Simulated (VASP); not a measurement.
Wanted: the native input for a VASP 6.6.1 run.

```yaml
Task: single point
Functional: PBEsol
Potentials_or_basis: VASP PAW PBE potentials, release 64 (Cl)
Cutoff: 500 eV
k_mesh: 6 × 6 × 6
Occupations: fermi-dirac, width 0.1 eV
Spin: no spin polarisation
Dipole_correction: no
Further_INCAR_settings: ALGO = Normal; EDIFF = 1e-06; NBANDS = 10
```

The structure of Cl lies in POSCAR:

```
Cl
1.0
    0.0000000000      3.2195507600      3.2195507600
    3.2195507600      0.0000000000      3.2195507600
    3.2195507600      3.2195507600      0.0000000000
Cl
1
Direct
    0.5000000000      0.5000000000      0.5000000000
```

One way to write it, as run:

INCAR

```
PREC = Accurate
ENCUT = 500
EDIFF = 1E-6
ISMEAR = -1
SIGMA = 0.1
LREAL = F
LASPH = T
NELM = 120
ALGO = Normal
ISIF = 2
LWAVE = F
LCHARG = F
GGA = PS
NBANDS = 10
GGA_COMPAT = F
```

KPOINTS

```
Automatic mesh
0
Gamma
  6 6 6
```

Potentials or basis: VASP PAW PBE potentials, release 64 (Cl).

The run is started by

```bash
$ cat potpaw_PBE.64/Cl/POTCAR > POTCAR
$ mpirun -np 1 vasp_std > vasp.out
```

Results of the run:

```json
{"Pressure": "-0.7 GPa", "Band gap on the k mesh": "zero (an odd number of electrons rules out a gap without spin polarisation)"}
```

Caveat: the atoms stand far beyond bonding distance, and open shells without spin polarisation read as a metal; the PAW data sets were made with another functional, which shifts forces and pressure a little; an odd number of electrons without spin polarisation forces a metal; a magnetic or distorted state may lie lower.

Wall time 10 s on 1 thread of Intel(R) Xeon(R) Platinum 8488C (Sapphire Rapids) (shared host), peak memory 0.19 GiB.
